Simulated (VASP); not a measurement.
Runs of VASP 6.6.1 on NaCl. The structure is that of space group Pm-3m (No. 221), or close to it. The cells are those of the table. 

```tsv
task	cell	k mesh	smearing	gap on the mesh (eV)	pressure (GPa)
relaxation of cell and atoms	relaxed to 32 GPa from a = 2.972 Å, 2 atoms	8 × 8 × 8	gaussian 0.02 eV	4.63	32.0
single point	a = 2.972 Å, 2 atoms	6 × 6 × 6	gaussian 0.02 eV	4.62	32.3
relaxation of cell and atoms	relaxed to 32 GPa from a = 3.502 Å, 2 atoms	6 × 6 × 6	gaussian 0.02 eV	4.63	32.0
single point	a = 2.972 Å, 2 atoms	8 × 8 × 8	gaussian 0.02 eV	4.62	32.3
single point	a = 3.502 Å, 2 atoms	6 × 6 × 6	gaussian 0.1 eV	(a)	-2.8
```

Alike in all rows: level PBEsol+D3(BJ); potentials or basis VASP PAW PBE potentials, release 64 (Na_pv, Cl); no spin polarisation; cutoff (eV) 500.

Fill in the values left out.

(a) 3.84.

Caveats: the PAW data sets were made with another functional, which shifts forces and pressure a little; the cell is relaxed towards a set pressure, so the run minimises the enthalpy, not the energy (at least some runs); the cell stands under pressure (at least some runs).

A k mesh can miss the band edges.

Wall-clock times with 2 atoms in the input: PBEsol+D3(BJ) single point (3 runs), 8.8 to 14 s each; PBEsol+D3(BJ) cell relaxation (2 runs), 15 to 46 s each. They ran on one MPI rank of Intel Xeon Platinum 8375C (Ice Lake). Launch command: `mpirun -np 1 vasp_std > vasp.out`. Each time covers all that its run computed. The hosts were shared with other jobs.
